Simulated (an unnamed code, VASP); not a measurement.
**Two plane-wave programs on K**

File INCAR:

```
  PREC = Accurate
  ENCUT = 600
  EDIFF = 1E-6
  ISMEAR = -1
  SIGMA = 0.08
  LREAL = F
  LASPH = T
  NELM = 100
  ALGO = Normal
  ISIF = 3
  LWAVE = F
  LCHARG = F
  IBRION = 2
  NSW = 100
  EDIFFG = -0.002
```

Contents of KPOINTS:

```
regular mesh
0
Gamma
  18 18 18
```

Contents of POSCAR:

```
K
1.0
    0.0000000000      2.5240000000      2.5240000000
    2.5240000000      0.0000000000      2.5240000000
    2.5240000000      2.5240000000      0.0000000000
K
1
Direct
    0.0000000000      0.0000000000      0.0000000000
```

Input for the unnamed code:

```yaml
crystal:
  lattice:
    - [0.0, 2.524, 2.524]
    - [2.524, 0.0, 2.524]
    - [2.524, 2.524, 0.0]
  atoms:
    - { symbol: K, position: [0.0, 0.0, 0.0] }
kpoints:
  mp_grid: { grid: [18, 18, 18] }
scf:
  occupations: { method: fermi_dirac, width: 0.08 }
hamiltonian:
  xc: lda
  pseudopotentials: { kind: paw }
relax:
  f_tol: 0.002
  max_steps: 80
  cell: {}
output:
  forces: true
  stress: true
  write_density: true
  write_potential: true
  elf: true
  volumetric_format: npy
```

Alike in both runs: task relaxation of cell and atoms; functional LDA; k mesh 18 × 18 × 18; occupations fermi-dirac, width 0.08 eV; no spin polarisation.

|  | VASP | unnamed code |
| --- | --- | --- |
| version | VASP 6.6.1 | unnamed code |
| potentials or method | VASP PAW LDA potentials, release 64 (K_sv) | PAW with the unnamed code's default frozen-core files, scalar-relativistic |
| plane-wave cutoff (eV) | 600 | 420 |
| valence electrons in the cell | 9 | 9 |

|  | VASP | unnamed code | unnamed code less VASP |
| --- | --- | --- | --- |
| relaxed volume (Å³/atom) | 63.82 | 64.34 | +0.519 |
| relaxed cell length with the largest relative difference (Å) | 4.486 | 4.498 | +0.0121 |

LDA's correlation is that of Perdew and Zunger in VASP and of Perdew and Wang (1992) in the unnamed code.

Noted on VASP's run: the volume moved by over 15 %.

Run times:

|  | unnamed code | VASP |
| --- | --- | --- |
| wall time | 27 s | not given |
| run on | 1 thread | 1 core |
| processor | Arm Neoverse V2 | Intel Xeon Platinum 8375C (Ice Lake) |
| launch command | `dft run input.yaml --threads 1 --pin off --max-ram 2560MiB --backend cpu --events-out ev --progress --plain --runs-dir out` | `mpirun -np 1 vasp_std > vasp.out` |

Each run was timed once on a shared host, so it is rough. The unnamed code's time covers its whole relaxation, of 10 steps. The unnamed code was a development build.
